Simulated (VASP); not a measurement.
# LaB6: single point with PBE

LaB6:

```
CELL_PARAMETERS angstrom
4.72887 0.00000 0.00000
-2.36444 4.09532 0.00000
0.00000 0.00000 4.62211
ATOMIC_POSITIONS crystal
La 0.00000 0.00000 0.00000
B 0.79153 0.58307 0.50000
B 0.41693 0.20847 0.50000
B 0.79153 0.20847 0.50000
B 0.20847 0.41693 0.50000
B 0.58307 0.79153 0.50000
B 0.20847 0.79153 0.50000
```

The cell was generated, and may not be a known phase.

```yaml
Program: VASP 6.6.1
Task: single point
Functional: PBE
Potentials_or_basis: VASP PAW PBE potentials, release 64 (La, B)
Cutoff: 500 eV
k_mesh: 4 × 4 × 4
Occupations: gaussian, width 0.2 eV
Spin: no spin polarisation
```

| Item | Value |
| --- | --- |
| Pressure | 0.2 GPa |
| Largest force | 0.027 eV/Å |
| Band gap on the k mesh | zero (an odd number of electrons rules out a gap without spin polarisation) |

Forces in eV/Å, atoms in the order of the input:
```
La   0.000  0.000  0.000
B    0.000  0.027  0.000
B   -0.023 -0.013  0.000
B    0.023 -0.013  0.000
B    0.000 -0.027  0.000
B    0.023  0.013  0.000
B   -0.023  0.013  0.000
```

Stress tensor (GPa, compression positive):
```
0.26 0.00 0.00
0.00 0.26 0.00
0.00 0.00 0.02
```

Levels at points of the mesh, in eV from the Fermi level:
| k point | band 11 | band 12 | band 13 | band 14 | band 15 | band 16 | band 17 | band 18 | band 19 | band 20 |
| --- | --- | --- | --- | --- | --- | --- | --- | --- | --- | --- |
| (0.00, 0.00, 0.00) | -5.59 | -4.51 | -0.89 | -0.89 | -0.29 | 1.27 | 1.27 | 1.82 | 1.83 | 1.85 |
| (0.50, 0.00, 0.00) | -3.44 | -3.01 | -2.24 | -1.63 | -1.16 | 0.70 | 1.27 | 1.82 | 1.92 | 1.95 |
| (0.00, 0.00, 0.50) | -6.09 | -5.81 | -0.16 | -0.16 | 0.53 | 0.93 | 1.08 | 1.08 | 2.03 | 2.06 |
| (0.50, 0.00, 0.50) | -3.86 | -3.84 | -2.92 | -0.94 | -0.54 | 0.13 | 1.76 | 1.85 | 1.87 | 2.00 |

Run time: 47 s on 1 thread of Intel(R) Xeon(R) Processor (Emerald Rapids), on a shared host, peak memory 0.21 GiB.

Caveat: the k points lie up to 0.38 Å⁻¹ apart, too coarse for converged energies and pressures of a metal; spin-orbit coupling is left out, which moves the levels of the heavy elements; an odd number of electrons without spin polarisation forces a metal; a magnetic or distorted state may lie lower.
